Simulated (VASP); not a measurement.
**N: electric field gradients with PBE**

The system is N.

```xyz
2
Lattice="0.0000 2.0921 2.0921 2.0921 0.0000 2.0921 2.0921 2.0921 0.0000" Properties=species:S:1:pos:R:3 pbc="T T T"
N     0.0000    0.0000    0.0000
N     1.0460    1.0460    1.0460
```

```yaml
Program: VASP 6.6.1
Task: electric field gradients
Functional: PBE
Potentials_or_basis: VASP PAW PBE potentials, release 64 (N)
Cutoff: 520 eV
k_mesh: 6 × 6 × 6
Occupations: fermi-dirac, width 0.08 eV
Spin: no spin polarisation
Dipole_correction: no
Further_INCAR_settings: ALGO = Normal; EDIFF = 1e-08; NBANDS = 12
```

* Pressure: 1.1 GPa
* Band gap on the k mesh: zero (bands 5 and 6 overlap by 1.25 eV)
* Largest electric field gradient by atom: zero within the noise of the run

Levels at points of the mesh, in eV from the Fermi level:
```csv
k point,band 3,band 4,band 5,band 6,band 7,band 8
"(0.00, 0.00, 0.00)",-3.66,-3.66,-3.66,0.45,0.45,0.45
"(0.50, 0.00, 0.00)",-5.07,-5.07,-3.44,2.20,2.20,4.59
"(0.50, 0.50, 0.00)",-6.74,-6.74,-0.72,-0.72,4.77,4.77
```

It took 9.5 s on 1 thread of Intel Xeon 8259CL (shared host), peak memory 0.12 GiB.

Caveat: the k points lie up to 0.43 Å⁻¹ apart, too coarse for converged energies and pressures of a metal.
